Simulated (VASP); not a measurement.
Set up this calculation in VASP 6.6.1, as the native input.

* Task: single point
* Functional: PBEsol
* Potentials or basis: VASP PAW PBE potentials, release 64 (Al, O)
* Cutoff: 520 eV
* k mesh: 2 × 2 × 2
* Occupations: fermi-dirac, width 0.15 eV
* Spin: no spin polarisation
* Dipole correction: no
* Further INCAR settings: LREAL = Auto; ALGO = Normal; EDIFF = 1e-06; NBANDS = 73

The structure of Al32O (a cell with a defect) lies in POSCAR:

```
Al32O
1.0
    8.1000000000      0.0000000000      0.0000000000
    0.0000000000      8.1000000000      0.0000000000
    0.0000000000      0.0000000000      8.1000000000
Al O
32 1
Direct
    0.5043388889     -0.0043318519     -0.0001579012
    0.7464548148      0.2488514815      0.0012160494
    0.7488913580     -0.0007887654      0.2508603704
   -0.0014855556     -0.0031602469      0.0012643210
    0.2603493827      0.2396541975      0.0103856790
    0.5031688889      0.5014919753      0.0012645679
    0.7453775309      0.7546296296     -0.0001902469
    0.2497738272     -0.0043179012      0.2543995062
    0.5043235802      0.2502325926      0.2543982716
    0.7453366667      0.5000514815      0.2544114815
    0.5007859259     -0.0007795062      0.4989687654
    0.7453776543      0.2502535802      0.4954540741
    0.7453380247     -0.0043258025      0.7500144444
   -0.0107262963      0.5107279012      0.0105949383
    0.2511550617      0.7535528395      0.0012166667
   -0.0014735802      0.2488165432      0.2532644444
    0.2511908642      0.5014811111      0.2532640741
    0.5007959259      0.7511161728      0.2508611111
   -0.0000569136     -0.0043411111      0.4953971605
    0.2511467901      0.2488591358      0.4965403704
    0.5043487654      0.5000628395      0.4953969136
    0.7488797531      0.7511272840      0.4989506173
    0.2511858025     -0.0031624691      0.7485939506
    0.5031716049      0.2488213580      0.7485950617
    0.7464709877      0.5014800000      0.7485902469
   -0.0000446914      0.7546688889      0.2544100000
   -0.0014854321      0.5014916049      0.4965591358
    0.2497519753      0.7546297531      0.4954538272
   -0.0106685185      0.2394961728      0.7393519753
    0.2605124691      0.5106756790      0.7393464198
    0.5043318519      0.7546679012      0.7500154321
   -0.0014725926      0.7535370370      0.7485913580
    0.1247513580      0.3752614815      0.8748859259
```

The input as run:

INCAR

```
SYSTEM = Al32O
  PREC = Accurate
  ENCUT = 520
  EDIFF = 1E-6
  ISMEAR = -1
  SIGMA = 0.15
  LREAL = Auto
  LASPH = .True.
  NELM = 80
  ALGO = Normal
  ISIF = 2
  LWAVE = .False.
  LCHARG = .True.
  GGA = PS
  LELF = .True.
  LVHAR = .True.
  NBANDS = 73
```

KPOINTS

```
Automatic mesh
0
Gamma
  2 2 2
  0 0 0
```

Potentials or basis: VASP PAW PBE potentials, release 64 (Al, O).

Command:

```sh
$ cat potpaw_PBE.64/Al/POTCAR potpaw_PBE.64/O/POTCAR > POTCAR
$ mpirun -np 1 vasp_std > vasp.out
```

It gave:

| Quantity | Value |
| --- | --- |
| Pressure | -0.7 GPa |
| Largest force | 0.019 eV/Å |
| Band gap on the k mesh | zero (bands 51 and 52 overlap by 0.82 eV) |

Caveat: the k points lie up to 0.39 Å⁻¹ apart, too coarse for converged energies and pressures of a metal; the PAW data sets were made with another functional, which shifts forces and pressure a little.

Run time: 4.7 min on 1 thread of Intel(R) Xeon(R) 6975P-C (Granite Rapids) (shared host), peak memory 0.57 GiB.
